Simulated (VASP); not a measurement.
# MoS2 (P6_3/mmc) in VASP: elastic constants with LDA

Aim: the elastic constants of MoS2 with LDA.

Everything below comes from runs of VASP 6.6.1. Logs are shortened: lines on timing, memory, paths and dates and some standing lists are left out, and cuts for length are marked.

**1. The cell of the first run**

Symmetry: P6_3/mmc, No. 194, hexagonal system. The conventional cell has a = 3.122 Å, b = 3.122 Å, c = 12.076 Å, α = 90.00°, β = 90.00°, γ = 120.00°. Mo (site symmetry -6m2) has 6 S at 2.38 Å and 6 Mo at 3.12 Å within 3.2 Å. Within 3.2 Å of S (site symmetry 3m) lie 3 Mo at 2.38 Å and 7 S at 3.11 to 3.12 Å.

**2. Elastic constants, LDA**

INCAR reads:

```
PREC     = Accurate       # precision mode
ENCUT    = 600            # plane-wave cutoff, eV
EDIFF    = 1E-8           # SCF threshold, eV
ISMEAR   = 0              # smearing method
SIGMA    = 0.01           # smearing width, eV
LREAL    = False          # projectors in reciprocal space
LASPH    = True           # aspherical terms in the spheres
NELM     = 100            # most SCF steps
ALGO     = Normal         # electronic algorithm
ISIF     = 3              # what is computed and relaxed
LWAVE    = False          # write WAVECAR
LCHARG   = False          # write CHGCAR
GGA      = CA             # functional
IBRION   = 6              # ionic algorithm
NFREE    = 2            
POTIM    = 0.015          # step
NSW      = 1              # ionic steps
```

KPOINTS reads:

```
regular mesh
0
Gamma
  6 6 2
```

POSCAR reads:

```
MoS2
1.0
    3.1221510143      0.0000000000      0.0000000000
   -1.5610755071      2.7038620928      0.0000000000
    0.0000000000      0.0000000000     12.0760714344
Mo S
2 4
Direct
    0.3333333333      0.6666666667      0.2500000000
    0.6666666667      0.3333333333      0.7500000000
    0.3333333333      0.6666666667      0.6212927937
    0.6666666667      0.3333333333      0.1212927937
    0.3333333333      0.6666666667      0.8787072063
    0.6666666667      0.3333333333      0.3787072063
```

Potentials or basis: VASP PAW LDA potentials, release 64 (Mo_sv, S).

Command:

```console
$ cat potpaw_LDA.64/Mo_sv/POTCAR potpaw_LDA.64/S/POTCAR > POTCAR
$ mpirun -np 1 vasp_std > vasp.out
```

OUTCAR:

```text
PREC = Accurate
   ENCUT = 600
   EDIFF = 1E-8
   ISMEAR = 0
   LREAL = False
   LASPH = True
   NELM = 100
   ISIF = 3
   GGA = CA
   IBRION = 6
   NFREE = 2
   POTIM = 0.015
   NSW = 1

 ion  position               nearest neighbor table
   1  0.333  0.667  0.250-   4 2.38   6 2.38   4 2.38   6 2.38   4 2.38   6 2.38
   2  0.667  0.333  0.750-   3 2.38   5 2.38   3 2.38   5 2.38   3 2.38   5 2.38
   3  0.333  0.667  0.621-   2 2.38   2 2.38   2 2.38
   4  0.667  0.333  0.121-   1 2.38   1 2.38   1 2.38
   5  0.333  0.667  0.879-   2 2.38   2 2.38   2 2.38
   6  0.667  0.333  0.379-   1 2.38   1 2.38   1 2.38

  LATTYP: Found a hexagonal cell.
 ALAT       =     3.1221510143
 C/A-ratio  =     3.8678691002

  Lattice vectors:

 A1 = (   3.1221510143,   0.0000000000,   0.0000000000)
 A2 = (  -1.5610755071,   2.7038620928,   0.0000000000)
 A3 = (   0.0000000000,   0.0000000000,  12.0760714344)

Analysis of symmetry for initial positions (statically):
=====================================================================
 Subroutine PRICEL returns:
 Original cell was already a primitive cell.

 Routine SETGRP: Setting up the symmetry group for a
 hexagonal supercell.

 Subroutine GETGRP returns: Found 24 space group operations
 (whereof 12 operations were pure point group operations)
 out of a pool of 24 trial point group operations.

The static configuration has the point symmetry D_3d.
 The point group associated with its full space group is D_6h.

Analysis of symmetry for dynamics (positions and initial velocities):
=====================================================================
 Subroutine PRICEL returns:
 Original cell was already a primitive cell.

 Routine SETGRP: Setting up the symmetry group for a
 hexagonal supercell.

 Subroutine GETGRP returns: Found 24 space group operations
 (whereof 12 operations were pure point group operations)
 out of a pool of 24 trial point group operations.

The dynamic configuration has the point symmetry D_3d.
[... 358 lines left out ...]

 E-fermi :   8.1799     XC(G=0): -11.3844

 val. band max:        8.0538721867   @ k =   0.0000   0.0000   0.0000
 cond. band min:       8.7900336124   @ k =   0.1667   0.1667   0.0000
 fundamental gap:      0.7361614257
 Fermi energy:         8.1799435466

 k-point     1 :       0.0000    0.0000    0.0000
  band No.  band energies     occupation
      1     -53.1160      2.00000
      2     -53.1107      2.00000
      3     -27.5122      2.00000
      4     -27.5040      2.00000
      5     -27.2173      2.00000
      6     -27.2173      2.00000
[... 498 lines left out ...]
  FREE ENERGIE OF THE ION-ELECTRON SYSTEM (eV)
  ---------------------------------------------------
  free  energy   TOTEN  =       -48.9579432003 eV

  energy  without entropy=      -48.9579432003  energy(sigma->0) =      -48.95794320

 INTERNAL STRAIN TENSORS FROM STRAINED CELLS
 ============================================

 INTERNAL STRAIN TENSOR FOR ION    1 for displacements in x,y,z  (eV/Angst):
          X           Y           Z          XY          YZ          ZX
  --------------------------------------------------------------------------------
  x    -0.00000     0.00000    -0.00000    -7.06562    -0.00000     0.00000
  y    -7.07631     7.08841     0.00000    -0.00006    -0.00006     0.00003
  z    -0.00000     0.00000    -0.00000    -0.00000    -0.00164    -0.00000

 INTERNAL STRAIN TENSORS FROM DISPLACED ATOMS
 ============================================

 INTERNAL STRAIN TENSOR FOR ION    1 for displacements in x,y,z  (eV/Angst):
          X           Y           Z          XY          YZ          ZX
  --------------------------------------------------------------------------------
  x    -0.00000     0.00000     0.00000    -7.06702     0.00000     0.00000
  y    -7.06702     7.06702    -0.00000     0.00000     0.00000     0.00000
  z    -0.00000    -0.00000     0.00000     0.00000    -0.00000     0.00000

 INTERNAL STRAIN TENSOR FOR ION    6 for displacements in x,y,z  (eV/Angst):
          X           Y           Z          XY          YZ          ZX
  --------------------------------------------------------------------------------
  x     0.00000    -0.00000     0.00000     3.60788    -0.00000   -14.66497
  y     3.60788    -3.60788     0.00000    -0.00000   -14.66497    -0.00000
  z   -10.67517   -10.67517   -29.41277    -0.00000     0.00000     0.00000

 Eigenvectors and eigenvalues of the dynamical matrix
 ----------------------------------------------------

   1 f  =   14.225876 THz    89.383816 2PiTHz  474.524150 cm-1    58.833470 meV
             X         Y         Z           dx          dy          dz
     -0.000000  1.802575  3.019018    -0.000000   -0.000000   -0.443805
      1.561076  0.901287  9.057054    -0.000000    0.000000    0.443805
     -0.000000  1.802575  7.502776    -0.000000   -0.000000   -0.389254
      1.561076  0.901287  1.464740     0.000000    0.000000    0.389254
     -0.000000  1.802575 10.611331    -0.000000   -0.000000   -0.389254
      1.561076  0.901287  4.573295     0.000000    0.000000    0.389254
[... 145 lines left out ...]
  18 f/i=    0.001365 THz     0.008578 2PiTHz    0.045539 cm-1     0.005646 meV
             X         Y         Z           dx          dy          dz
     -0.000000  1.802575  3.019018    -0.484360   -0.255207   -0.000000
      1.561076  0.901287  9.057054    -0.484360   -0.255207   -0.000000
     -0.000000  1.802575  7.502776    -0.279954   -0.147507   -0.000000
      1.561076  0.901287  1.464740    -0.279954   -0.147507   -0.000000
     -0.000000  1.802575 10.611331    -0.279954   -0.147507   -0.000000
      1.561076  0.901287  4.573295    -0.279954   -0.147507   -0.000000

--------------------------------------------------------------------------------------------------------

 ELASTIC MODULI CONTR FROM IONIC RELAXATION (kBar)
 Direction    XX          YY          ZZ          XY          YZ          ZX
 --------------------------------------------------------------------------------
 XX        -430.6186   -278.6221   -977.0683     -0.0000     -0.0000      0.0000
 YY        -278.6221   -430.6186   -977.0683     -0.0000      0.0000     -0.0000
 ZZ        -977.0683   -977.0683  -2692.0689     -0.0000      0.0000     -0.0000
 XY          -0.0000     -0.0000     -0.0000    -75.9983     -0.0000     -0.0000
 YZ          -0.0000      0.0000      0.0000      0.0000  -1358.8773     -0.0000
 ZX           0.0000     -0.0000     -0.0000     -0.0000     -0.0000  -1358.8771
 --------------------------------------------------------------------------------

 TOTAL ELASTIC MODULI (kBar)
 Direction    XX          YY          ZZ          XY          YZ          ZX
 --------------------------------------------------------------------------------
 XX        2452.3191    593.8435    115.2693      0.0000     -0.0000      0.0000
 YY         593.8435   2452.3191    115.2693      0.0000      0.0000     -0.0000
 ZZ         115.2693    115.2693    542.1699      0.0000      0.0000     -0.0000
 XY           0.0000      0.0000      0.0000    929.2378     -0.0000     -0.0000
 YZ          -0.0000      0.0000      0.0000      0.0000    204.1000      0.0000
 ZX           0.0000     -0.0000     -0.0000     -0.0000      0.0000    204.1002
 --------------------------------------------------------------------------------
```

OSZICAR:

```text
N       E                     dE             d eps       ncg     rms          rms(c)
DAV:   1     0.522222946577E+03    0.52222E+03   -0.31520E+04   956   0.179E+03
[... 296 lines left out ...]
DAV:   4    -0.489579544851E+02    0.43734E-04   -0.44332E-04  1082   0.934E-02    0.277E-02
DAV:   5    -0.489579446375E+02    0.98476E-05   -0.80454E-05  1083   0.504E-02    0.239E-02
DAV:   6    -0.489579439027E+02    0.73478E-06   -0.11606E-05  1038   0.167E-02    0.184E-02
DAV:   7    -0.489579432188E+02    0.68393E-06   -0.35104E-06  1080   0.101E-02    0.106E-02
DAV:   8    -0.489579432234E+02   -0.46357E-08   -0.12954E-06  1043   0.563E-03    0.161E-03
DAV:   9    -0.489579432027E+02    0.20740E-07   -0.14478E-07   952   0.180E-03    0.922E-04
DAV:  10    -0.489579432003E+02    0.23365E-08   -0.18885E-08   840   0.687E-04
  21 F= -.48957943E+02 E0= -.48957943E+02  d E =-.736853E-73
```

Run time: 46 min. Hardware: 1 thread of Oxide Virtual Turin-like, shared host; peak memory 0.35 GiB.

What came out:

| Property | Result |
| --- | --- |
| Voigt bulk modulus | 79 GPa |
| Highest phonon frequency at Γ, LO-TO splitting left out | 475 cm⁻¹ |

Phonon frequencies in cm⁻¹ (negative: imaginary):
| q point | frequencies |
| --- | --- |
| (0.000, 0.000, 0.000) | 0 0 0 35 35 56 288 288 290 290 388 388 389 389 409 414 471 475 |

Elastic tensor in Voigt notation (GPa, in the Cartesian axes of the cell as first typed):
```
245  60  12   0   0   0
 60 245  12   0   0   0
 12  12  54   0   0   0
  0   0   0  20   0   0
  0   0   0   0  20   0
  0   0   0   0   0  93
```

Clamped-ion elastic tensor (GPa):
```
288  87 109   0   0   0
 87 288 109   0   0   0
109 109 324   0   0   0
  0   0   0 156   0   0
  0   0   0   0 156   0
  0   0   0   0   0 101
```

Pressure term: the cell is under a pressure of 0.14 GPa, the mean of the first three numbers on the first "in kB" line of OUTCAR. By the convention of its IBRION = 6 tables, VASP leaves the pressure out of the nine constants of the upper-left block (C11, C12, …, C33). The slopes of stress against strain, which give the moduli and decide stability, include it. So 0.14 GPa was added to those nine, and the others, such as C44, are unchanged. The table in the OUTCAR excerpt is as VASP printed it.

Caveat: the k points lie up to 0.39 Å⁻¹ apart.
